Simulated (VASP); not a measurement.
# Dy3Be2Se (P6/mmm) in VASP: relaxation of cell and atoms with PBE

Aim: the relaxation of cell and atoms of Dy3Be2Se with PBE.

Everything below comes from runs of VASP 6.6.1. Logs are shortened: lines on timing, memory, paths and dates and some standing lists are left out, and cuts for length are marked.

## 1. The cell of the first run

Symmetry: P6/mmm, No. 191, hexagonal system. Conventional cell: a = 5.055 Å, b = 5.055 Å, c = 5.655 Å, α = 90.00°, β = 90.00°, γ = 120.00°. Dy (site symmetry -6m2) has 2 Be at 2.83 Å and 3 Dy at 2.92 Å and 3 Se at 2.92 Å within 3.7 Å. Dy (site symmetry 6/mmm) has 2 Se at 2.83 Å and 6 Be at 2.92 Å within 3.7 Å. Within 3.7 Å of Be (site symmetry -6m2) lie 5 Dy at 2.83 to 2.92 Å and 3 Be at 2.92 Å. Se (site symmetry 6/mmm) has 8 Dy at 2.83 to 2.92 Å within 3.7 Å.

The cell was generated, and may not be a known phase.

## 2. Relaxation of cell and atoms, PBE

Input file INCAR:

```
PREC = Accurate
ENCUT = 600
EDIFF = 1E-7
ISMEAR = 0
SIGMA = 0.1
LREAL = F
LASPH = T
NELM = 200
ALGO = Normal
ISIF = 3
LWAVE = F
LCHARG = F
GGA = PE
IBRION = 2
NSW = 100
EDIFFG = -0.01
GGA_COMPAT = F
NELMIN = 4
LMAXMIX = 6
```

Input file KPOINTS:

```
regular mesh
0
Gamma
  12 12 8
```

Input file POSCAR:

```
Dy3Be2Se
1.0
    5.0551334112      0.0000000000      0.0000000000
   -2.5275667056      4.3778739536      0.0000000000
    0.0000000000      0.0000000000      5.6554127826
Dy Be Se
3 2 1
Direct
    0.3333333333      0.6666666667      0.0000000000
    0.6666666667      0.3333333333      0.0000000000
    0.0000000000      0.0000000000      0.5000000000
    0.3333333333      0.6666666667      0.5000000000
    0.6666666667      0.3333333333      0.5000000000
    0.0000000000      0.0000000000      0.0000000000
```

Potentials or basis: VASP PAW PBE potentials, release 64 (Dy_3, Be, Se), 4f in core.

Run with:

```
$ cat potpaw_PBE.64/Dy_3/POTCAR potpaw_PBE.64/Be/POTCAR potpaw_PBE.64/Se/POTCAR > POTCAR
$ mpirun -np 1 vasp_std > vasp.out
```

OUTCAR:

```text
PREC = Accurate
   ENCUT = 600
   EDIFF = 1E-7
   ISMEAR = 0
   LREAL = F
   LASPH = T
   NELM = 200
   ISIF = 3
   GGA = PE
   IBRION = 2
   NSW = 100
   EDIFFG = -0.01
   NELMIN = 4

 ion  position               nearest neighbor table
   1  0.333  0.667  0.000-   4 2.83   4 2.83   2 2.92   6 2.92   2 2.92   6 2.92   6 2.92   2 2.92

   2  0.667  0.333  0.000-   5 2.83   5 2.83   1 2.92   6 2.92   1 2.92   6 2.92   6 2.92   1 2.92

   3  0.000  0.000  0.500-   6 2.83   6 2.83   4 2.92   5 2.92   4 2.92   5 2.92   5 2.92   4 2.92

   4  0.333  0.667  0.500-   1 2.83   1 2.83   3 2.92   3 2.92   3 2.92
   5  0.667  0.333  0.500-   2 2.83   2 2.83   3 2.92   3 2.92   3 2.92
   6  0.000  0.000  0.000-   3 2.83   3 2.83   1 2.92   2 2.92   1 2.92   2 2.92   2 2.92   1 2.92

  LATTYP: Found a hexagonal cell.
 ALAT       =     5.0551334112
 C/A-ratio  =     1.1187464944

  Lattice vectors:

 A1 = (   5.0551334112,   0.0000000000,   0.0000000000)
 A2 = (  -2.5275667056,   4.3778739536,   0.0000000000)
 A3 = (   0.0000000000,   0.0000000000,   5.6554127826)

Analysis of symmetry for initial positions (statically):
=====================================================================
 Subroutine PRICEL returns:
 Original cell was already a primitive cell.

 Routine SETGRP: Setting up the symmetry group for a
 hexagonal supercell.

 Subroutine GETGRP returns: Found 24 space group operations
 (whereof 24 operations were pure point group operations)
 out of a pool of 24 trial point group operations.

The static configuration has the point symmetry D_6h.

Analysis of symmetry for dynamics (positions and initial velocities):
=====================================================================
 Subroutine PRICEL returns:
 Original cell was already a primitive cell.

 Routine SETGRP: Setting up the symmetry group for a
 hexagonal supercell.

 Subroutine GETGRP returns: Found 24 space group operations
 (whereof 24 operations were pure point group operations)
 out of a pool of 24 trial point group operations.

The dynamic configuration has the point symmetry D_6h.

 Subroutine INISYM returns: Found 24 space group operations
 (whereof 24 operations are pure point group operations),
 and found     1 'primitive' translations

----------------------------------------------------------------------------------------

                                     Primitive cell

  volume of cell :     125.1585

  direct lattice vectors                    reciprocal lattice vectors
     5.055133411  0.000000000  0.000000000     0.197818716  0.114210689  0.000000000
    -2.527566706  4.377873954  0.000000000     0.000000000  0.228421378  0.000000000
     0.000000000  0.000000000  5.655412783     0.000000000  0.000000000  0.176821753

  length of vectors
     5.055133411  5.055133411  5.655412783     0.228421378  0.228421378  0.176821753

  position of ions in fractional coordinates (direct lattice)
     0.333333333  0.666666667  0.000000000
     0.666666667  0.333333333  0.000000000
     0.000000000  0.000000000  0.500000000
     0.333333333  0.666666667  0.500000000
     0.666666667  0.333333333  0.500000000
     0.000000000  0.000000000  0.000000000

  ion indices of the primitive-cell ions
   primitive index   ion index
                 1           1
                 2           2
                 3           3
                 4           4
                 5           5
                 6           6

----------------------------------------------------------------------------------------

 KPOINTS: regular mesh

Automatic generation of k-mesh.
 Grid dimensions read from file:
 generate k-points for:   12   12    8

 Generating k-lattice:

  Cartesian coordinates                     Fractional coordinates (reciprocal lattice)
     0.016484893  0.009517557  0.000000000     0.083333333  0.000000000  0.000000000
     0.000000000  0.019035115  0.000000000     0.000000000  0.083333333  0.000000000
     0.000000000  0.000000000  0.022102719     0.000000000  0.000000000  0.125000000

  Length of vectors
     0.019035115  0.019035115  0.022102719

  Shift w.r.t. Gamma in fractional coordinates (k-lattice)
     0.000000000  0.000000000  0.000000000

 Subroutine IBZKPT returns following result:
 ===========================================

 Found     95 irreducible k-points:

 Following reciprocal coordinates:
            Coordinates               Weight
  0.000000  0.000000  0.000000      1.000000
  0.083333  0.000000  0.000000      6.000000
  0.166667  0.000000  0.000000      6.000000
  0.250000 -0.000000  0.000000      6.000000
  0.333333  0.000000  0.000000      6.000000
  0.416667  0.000000  0.000000      6.000000
[... 16 lines left out ...]
  0.250000 -0.000000  0.125000     12.000000
  0.333333  0.000000  0.125000     12.000000
 [... further k-points ...]
   k-points           NKPTS =     95   k-points in BZ     NKDIM =     95   number of bands    NBANDS=     22
   number of dos      NEDOS =    301   number of ions     NIONS =      6
   total plane-waves  NPLWV =  76800
   dimension x,y,z NGX =    40 NGY =   40 NGZ =   48
   dimension x,y,z NGXF=    80 NGYF=   80 NGZF=   96
   ions per type =               3   2   1
   NGX,Y,Z   is equivalent  to a cutoff of  13.15, 13.15, 14.11 a.u.
   NGXF,Y,Z  is equivalent  to a cutoff of  26.31, 26.31, 28.22 a.u.
 SYSTEM =  unknown system
   PREC   = accura    normal or accurate (medium, high low for compatibility)
   ISTART =      0    job   : 0-new  1-cont  2-samecut
   ICHARG =      2    charge: 1-file 2-atom 10-const
   ISPIN  =      1    spin polarized calculation?
   LNONCOLLINEAR =      F non collinear calculations
   LSORBIT =      F    spin-orbit coupling
   LASPH  =      T    aspherical Exc in radial PAW
   ENCUT  =  600.0 eV  44.10 Ry    6.64 a.u.  10.10 10.10 11.30*2*pi/ulx,y,z
   NELM   =    200;   NELMIN=  4; NELMDL= -5     # of ELM steps
   EDIFF  = 0.1E-06   stopping-criterion for ELM
   LREAL  =      F    real-space projection
   EDIFFG = -.1E-01   stopping-criterion for IOM
   NSW    =    100    number of steps for IOM
   IBRION =      2    ionic relax: 0-MD 1-quasi-New 2-CG
   NFREE  =      1    steps in history (QN), initial steepest desc. (CG)
   ISIF   =      3    stress and relaxation
   ISYM   =      2    0-nonsym 1-usesym 2-fastsym
   POTIM  = 0.5000    time-step for ionic-motion
   TEBEG  =    0.0;   TEEND  =   0.0 temperature during run
   PSTRESS=    0.0 pullay stress
   NELECT =      37.0000    total number of electrons
   NUPDOWN=      -1.0000    fix difference up-down
   EMIN   =  10.00;   EMAX   =-10.00  energy-range for DOS
   EFERMI =   0.00;   METHOD = LEGACY
   ISMEAR =     0;   SIGMA  =   0.10  broadening in eV -4-tet -1-fermi 0-gaus
   EFERMI_NEDOS =   21; number of points for ismear=-14 and -15
   IALGO  =     38    algorithm
   IMIX   =      4    mixing-type and parameters
     AMIX     =   0.40;   BMIX     =  1.00
     AMIX_MAG =   1.60;   BMIX_MAG =  1.00
  volume/ion in A,a.u.               =      20.86       140.77
  Fermi-wavevector in a.u.,A,eV,Ry     =   1.090575  2.060887 16.182127  1.189353
  Thomas-Fermi vector in A             =   2.226802
   LORBIT       =      0    0 simple, 1 ext, 2 COOP (PROOUT), +10 PAW based schemes
   GGA     = PE    functional components
   LHFCALC =     F    Hartree Fock is set to
   AEXX    =    0.0000 exact exchange contribution
   IVDW    =     0    specifies the selected vdW correction
   LEPSILON=     F    determine dielectric tensor
   LRPA    =     F    only Hartree local field effects (RPA)
 conjugate gradient relaxation of ions
 non-spin polarized calculation
 Gauss-broadening in eV      SIGMA  =   0.10
  energy-cutoff  :      600.00
  volume of cell :      125.16
 maximum number of plane-waves:      4212
   NGX = 21   NGY = 21   NGZ = 23

--------------------------------------- Ionic step        1  -------------------------------------------

 number of electron      37.0000002 magnetization

 Free energy of the ion-electron system (eV)
  ---------------------------------------------------
  ext. energy  EPLUGINS =         0.00000000
  ---------------------------------------------------
  free energy    TOTEN  =       -25.14542521 eV

  energy without entropy =      -25.13004224  energy(sigma->0) =      -25.13773372

------------------------ aborting loop because EDIFF is reached ----------------------------------------

  FORCE on cell =-STRESS in cart. coord.  units (eV):
  Direction    XX          YY          ZZ          XY          YZ          ZX
  --------------------------------------------------------------------------------------
  -------------------------------------------------------------------------------------
  Total        0.2595185      0.2595185      0.2894018      0.0000000      0.0000000      0.0000000
  in kB        3.3221460      3.3221460      3.7046875      0.0000000      0.0000000      0.0000000
  external PRESSURE =       3.4496598 kB  Pullay stress =       0.0000000 kB
[... 65 lines left out ...]
  energy  without entropy=      -25.1305969074  energy(sigma->0) =      -25.13835150

--------------------------------------- Ionic step        3  -------------------------------------------

 number of electron      37.0000003 magnetization

 Free energy of the ion-electron system (eV)
  ---------------------------------------------------
  ext. energy  EPLUGINS =         0.00000000
  ---------------------------------------------------
  free energy    TOTEN  =       -25.14614067 eV

  energy without entropy =      -25.13065387  energy(sigma->0) =      -25.13839727

 E-fermi :   4.5771     XC(G=0): -10.2198

 val. band max:        4.5714294973   @ k =   0.3333   0.2500   0.3750
 cond. band min:       4.5897294073   @ k =   0.2500   0.2500   0.3750
 fundamental gap:      0.0182999100
 Fermi energy:         4.5770793825

 k-point     1 :       0.0000    0.0000    0.0000
  band No.  band energies     occupation
      1     -19.7911      2.00000
      2     -19.7911      2.00000
      3     -19.1714      2.00000
      4     -19.0493      2.00000
      5     -19.0493      2.00000
      6     -18.9254      2.00000
[... 574 lines left out ...]
      6     -18.8846      2.00000
[... 14 lines left out ...]
     21       5.3657      0.00000
     22       5.8960      0.00000

 [... further k-points ...]

------------------------ aborting loop because EDIFF is reached ----------------------------------------

  FORCE on cell =-STRESS in cart. coord.  units (eV):
  Direction    XX          YY          ZZ          XY          YZ          ZX
  --------------------------------------------------------------------------------------
  -------------------------------------------------------------------------------------
  Total        0.0086797      0.0086797     -0.0179667      0.0000000     -0.0000000      0.0000000
  in kB        0.1105196      0.1105196     -0.2287731      0.0000000     -0.0000000      0.0000000
  external PRESSURE =      -0.0025780 kB  Pullay stress =       0.0000000 kB
[... 21 lines left out ...]
  FREE ENERGIE OF THE ION-ELECTRON SYSTEM (eV)
  ---------------------------------------------------
  free  energy   TOTEN  =       -25.1461406749 eV

  energy  without entropy=      -25.1306538745  energy(sigma->0) =      -25.13839727

 reached required accuracy - stopping structural energy minimisation
```

It took 9.6 min on 1 thread of AMD EPYC 7R43 (Zen 3), shared host; peak memory 0.47 GiB.

Results:

| Item | Value |
| --- | --- |
| Free energy | -25.1461 eV |
| Relaxed volume | 20.97 Å³/atom |
| Relaxed cell | a = 5.064 Å, b = 5.064 Å, c = 5.666 Å, α = 90.00°, β = 90.00°, γ = 120.00° |
| Space group after relaxing (to 0.1 Å) | P6/mmm (No. 191) |
| Energy gained by relaxing | 0.1 meV/atom |
| Ionic steps | 3 |
| Pressure after relaxing | 0.0 GPa |
| Band gap on the k mesh | zero (an odd number of electrons rules out a gap without spin polarisation) |

The path:
```csv
step,energy change (eV),largest force (eV/Å),pressure (GPa),volume (Å³)
1,0.0000,0.0000,0.34,125.16
2,-0.0007,0.0000,-0.07,125.97
3,-0.0007,0.0000,0.00,125.83
```

Final structure:
```yaml
crystal:
  lattice:
    - [5.06379, 0.00000, 0.00000]
    - [-2.53189, 4.38537, 0.00000]
    - [0.00000, 0.00000, 5.66621]
  atoms:
    - { symbol: Dy, position: [0.33333, 0.66667, 0.00000] }
    - { symbol: Dy, position: [0.66667, 0.33333, 0.00000] }
    - { symbol: Dy, position: [0.00000, 0.00000, 0.50000] }
    - { symbol: Be, position: [0.33333, 0.66667, 0.50000] }
    - { symbol: Be, position: [0.66667, 0.33333, 0.50000] }
    - { symbol: Se, position: [0.00000, 0.00000, 0.00000] }
```

Levels at points of the mesh, in eV from the Fermi level:
```csv
k point,band 16,band 17,band 18,band 19,band 20,band 21
"(0.00, 0.00, 0.00)",-1.56,-0.26,-0.06,0.21,0.21,0.36
"(0.50, 0.00, 0.00)",-1.37,-1.30,-1.07,-0.51,0.07,0.90
"(0.00, 0.00, 0.50)",-2.18,-2.18,0.22,0.87,1.22,1.22
"(0.50, 0.00, 0.50)",-1.94,-1.51,-1.46,-0.16,0.13,0.75
```

Caveat: spin-orbit coupling is left out, which moves the levels of the heavy elements; the 4f electrons are frozen in the core, so they carry no moment and show no levels; the run has no spin polarisation.
